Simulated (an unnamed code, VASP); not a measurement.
**Two plane-wave programs on Ti4N3**

The input INCAR:

```
  PREC = Accurate
  ENCUT = 520
  EDIFF = 1E-6
  ISMEAR = 1
  SIGMA = 0.1
  LREAL = False
  LASPH = True
  NELM = 120
  ALGO = Normal
  ISIF = 2
  LWAVE = False
  LCHARG = True
  LDIPOL = True
  IDIPOL = 3
  DIPOL = 0.5 0.5 0.334
  GGA = PE
  LELF = True
  LVHAR = True
  LVACPOTAV = True
  NBANDS = 40
  GGA_COMPAT = False
  NELMDL = -8
```

The input KPOINTS:

```
Automatic mesh
0
Gamma
  15 15 1
```

The input POSCAR:

```
Ti4N3
1.0
    3.0028735933      0.0000000291      0.0000000000
   -1.5014368219      2.6005648016      0.0000000000
    0.0000000000      0.0000000000     28.7269675229
Ti N
4 3
Direct
    0.0000000000      0.0000000000      0.2088629785
    0.6666666667      0.3333333333      0.2901238659
    0.3333333333      0.6666666667      0.3772921516
    0.0000000000      0.0000000000      0.4581578953
    0.3333333333      0.6666666667      0.2474983539
    0.0000000000      0.0000000000      0.3337989533
    0.6666666667      0.3333333333      0.4203904842
```

Input for the unnamed code:

```yaml
crystal:
  lattice:
    - [3.0028735933, 2.91e-08, 0.0]
    - [-1.5014368219, 2.6005648016, 0.0]
    - [0.0, 0.0, 28.7269675229]
  atoms:
    - { symbol: Ti, position: [0.0, 0.0, 0.2088629785] }
    - { symbol: "N", position: [0.3333333333, 0.6666666667, 0.2474983539] }
    - { symbol: Ti, position: [0.6666666667, 0.3333333333, 0.2901238659] }
    - { symbol: "N", position: [0.0, 0.0, 0.3337989533] }
    - { symbol: Ti, position: [0.3333333333, 0.6666666667, 0.3772921516] }
    - { symbol: "N", position: [0.6666666667, 0.3333333333, 0.4203904842] }
    - { symbol: Ti, position: [0.0, 0.0, 0.4581578953] }
basis:
  ecutwfc: 420
kpoints:
  mp_grid: { grid: [15, 15, 1] }
hamiltonian:
  xc: pbe
  pseudopotentials: { kind: paw, paw: { folder: soft_1 } }
scf:
  occupations: { method: methfessel_paxton, width: 0.1 }
  n_extra_bands: 10
  max_iter: 160
output:
  forces: true
  eigenvalues: true
  write_density: true
  write_potential: true
  elf: true
  volumetric_format: npy
efield:
  axis: 3
  dipole_correction: true
```

Alike in both runs: task single point; functional PBE; k mesh 15 × 15 × 1; occupations methfessel-paxton of order 1, width 0.1 eV; no spin polarisation.

```csv
,VASP,unnamed code
version,VASP 6.6.1,unnamed code
potentials or method,"VASP PAW PBE potentials, release 64 (Ti_sv, N)","scalar-relativistic, plane waves, PAW"
plane-wave cutoff (eV),520,420
valence electrons in the cell,63,63
```

The unnamed code gave:

| Item | Value |
| --- | --- |
| gap on the k mesh at the Fermi level (eV) | none |
| rms of the force components (eV/Å) | 0.078 |

Question: What did VASP give for the same quantities?

Answer: gap on the k mesh at the Fermi level (eV): none; rms of the force components (eV/Å): 0.083.

A gap of «none» marks a metal or a gap that the smearing closes. The unnamed code's warnings: xc potential rough in thin density.

Time and hardware:

|  | unnamed code | VASP |
| --- | --- | --- |
| wall time | 10 s | not given |
| run on | 4 threads | 1 core |
| processor | Intel Xeon Platinum 8488C (Sapphire Rapids) | Intel Xeon 8259CL |
| launch command | `dft run input.yaml --threads 4 --pin off --max-ram 10240MiB --backend cpu --events-out ev --progress --plain --runs-dir out` | `mpirun -np 1 vasp_std > vasp.out` |

Each run was timed once on a host shared with other jobs, which can slow it. A time includes anything else that the run computed. The unnamed code was a development build.
